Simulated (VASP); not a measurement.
Input of a VASP 6.6.1 run:

The input INCAR:

```
SYSTEM = H3C2N
PREC = Accurate ; ENCUT = 520
EDIFF = 1E-6 ; ISMEAR = -1
SIGMA = 0.05 ; LREAL = Auto
LASPH = .TRUE. ; NELM = 120
ALGO = Normal ; ISIF = 2
LWAVE = .FALSE. ; LCHARG = .FALSE.
GGA = PE ; IVDW = 12
NBANDS = 72 ; GGA_COMPAT = .FALSE.
```

Contents of KPOINTS:

```
regular mesh
0
G
  1 1 1
  0 0 0
```

Contents of POSCAR:

```
H3C2N
1.0
    8.0517480000      0.0000000000      0.0000000000
    0.0000000000      8.0517480000      0.0000000000
    0.0000000000      0.0000000000      8.0517480000
C N H
12 6 18
Direct
    0.7855685498      0.7249481727      0.2665135571
    0.6394139509      0.6239887289      0.2966064015
    0.1782842682      0.0845779078      0.8768779152
    0.2570249342      0.0026826473      1.0160402437
    0.6590618584      0.3718944011      0.9149814425
    0.8245290339      0.3759680507      0.9861461139
    0.0733877911      0.2274537156      0.4403019071
    0.2194802917      0.2805477767      0.5382061138
    0.6197163647      0.1352749738      0.3715218112
    0.6033224090      0.0546465190      0.5306301191
    0.2709101179      0.6500948614      0.7931818035
    0.1111559875      0.7097092457      0.7282642229
    0.5200113069      0.5527867986      0.3259416465
    0.3283883202     -0.0433570450      1.1324994275
    0.9635423265      0.3794952351      1.0289194346
    0.3407086263      0.3129382589      0.6086877036
    0.5629709226     -0.0044959182      0.6543548059
   -0.0075138964      0.7704910785      0.6710592532
    0.7914803096      0.8344771843      0.3429814247
    0.8992457290      0.6583663572      0.3136958583
    0.8154378403      0.7447699555      0.1251902071
    0.1966405307      0.2177912175      0.8849755357
    0.2194554524      0.0320924102      0.7583570673
    0.0376688391      0.0570435140      0.8884406218
    0.5780732333      0.3097712447      1.0013726212
    0.6037943562      0.4962152318      0.8897198472
    0.6653213687      0.2929798598      0.8043719202
    0.0649672593      0.2963455886      0.3186761434
    0.1051076114      0.0973577414      0.4027696843
   -0.0463005052      0.2332164395      0.5099762188
    0.5612445894      0.2589127231      0.3819419088
    0.7517373867      0.1187692412      0.3216320233
    0.5422425044      0.0698854460      0.2786848272
    0.2434129831      0.6007515387      0.9208062647
    0.3285497758      0.5675910374      0.7032013421
    0.3570653230      0.7565065375      0.7884126528
```

Potentials or basis: VASP PAW PBE potentials, release 64 (C, N, H).

Launch:

```bash
$ cat potpaw_PBE.64/C/POTCAR potpaw_PBE.64/N/POTCAR potpaw_PBE.64/H/POTCAR > POTCAR
$ mpirun -np 1 vasp_gam > vasp.out
```

Q: Predict the band gap on the k mesh.

A: 6.17 eV.

Q: Estimate the largest force.

A: 3.015 eV/Å.

Stress tensor (GPa, compression positive):
```
-1.62  0.71  0.22
 0.71  0.82 -0.07
 0.22 -0.07 -0.79
```

Caveat: the k points lie up to 0.78 Å⁻¹ apart.

Cost: the PBE+D3(BJ) single point behind this (36 atoms in its input) needed 2.6 min of wall time on one MPI rank of Intel Xeon 8481C. The host was shared with other jobs.
